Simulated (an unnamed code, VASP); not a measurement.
One calculation of Ta, two programs

```
Ta
1.0
    -1.65249    1.65249    1.65249
     1.65249   -1.65249    1.65249
     1.65249    1.65249   -1.65249
Ta
1
Direct
  0.00000 0.00000 0.00000
```

Alike in both runs: task relaxation of cell and atoms; functional r2SCAN; k mesh 24 × 24 × 24; occupations fermi-dirac, width 0.15 eV; no spin polarisation.

|  | VASP | unnamed code |
| --- | --- | --- |
| version | VASP 6.6.1 | unnamed code |
| potentials or method | VASP PAW PBE potentials, release 64 (Ta_pv) | scalar-relativistic, plane waves, PAW |
| plane-wave cutoff (eV) | 600 | 600 |
| valence electrons in the cell | 11 | 13 |

```tsv
	VASP	unnamed code	unnamed code less VASP
gap on the k mesh at the Fermi level, each at its own relaxed structure (eV)	none	none	-
relaxed volume (Å³/atom)	18.14	18.09	-0.050
relaxed length of the cell vector where the two differ most in proportion (Å)	2.867	2.864	-0.0027
```

VASP's potentials were made for PBE, not for r2SCAN. A gap of «none» marks a metal or a gap that the smearing closes. VASP's potentials hold 11 valence electrons a cell and the unnamed code's 13, so a difference there can come from the potentials and not from the codes.

Spin-orbit coupling is off throughout.

Run times:

|  | VASP | unnamed code |
| --- | --- | --- |
| wall time | not given | 14 s |
| run on | 1 core | 4 threads |
| processor | Intel Xeon Platinum 8375C (Ice Lake) | Intel Xeon Platinum 8259CL (Skylake/Cascade Lake) |
| launch command | `mpirun -np 1 vasp_std > vasp.out` | `dft run input.yaml --threads 4 --pin off --max-ram 10240MiB --backend cpu --events-out ev --progress --plain --runs-dir out` |

Each time is that of a single run on a shared host, so it is rough. The unnamed code's time covers its whole relaxation, of 4 steps. The unnamed code was a development build.
